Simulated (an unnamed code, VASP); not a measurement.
## Fe3Ge in VASP and in the unnamed code

```xyz
4
Lattice="0.0000 2.8756 2.8756 2.8756 0.0000 2.8756 2.8756 2.8756 0.0000" Properties=species:S:1:pos:R:3 pbc="T T T"
Ge    0.0000    0.0000    0.0000
Fe    4.3134    4.3134    4.3134
Fe    1.4378    1.4378    1.4378
Fe    2.8756    2.8756    2.8756
```

Alike in both runs: task single point; functional PBEsol; k mesh 8 × 8 × 8; occupations fermi-dirac, width 0.05 eV; collinear spin.

|  | VASP | unnamed code |
| --- | --- | --- |
| version | VASP 6.6.1 | unnamed code |
| potentials or method | VASP PAW PBE potentials, release 64 (Ge_d, Fe), cutoff 520 eV | all-electron LAPW, scalar-relativistic |

The unnamed code gave:

- gap on the k mesh at the Fermi level (eV): none
- pressure (GPa): -10.9
- net moment per atom (μB): 1.42
- size of the moment on the site where the two differ most (μB): 2.58

Question: Which values does VASP return?

Answer: gap on the k mesh at the Fermi level (eV): none; pressure (GPa): -10.5; net moment per atom (μB): 1.42; size of the moment on the site where the two differ most (μB): 2.54.

VASP's potentials were made for PBE, not for PBEsol. Site moments also hang on the region over which each program counts them. A gap of «none» marks a metal or a gap that the smearing closes. The unnamed code ran all-electron here, and VASP with PAW potentials.

Time and hardware:

- unnamed code: 21 s of wall time on 4 threads of an Arm Neoverse V1, started by `dft run input.yaml --threads 4 --pin off --max-ram 12288MiB --backend cpu --events-out ev --progress --plain --runs-dir out`.

Each time is that of a single run on a shared host, so it is rough. A time includes anything else that the run computed. The unnamed code was a development build. These times show the scale of the cost.
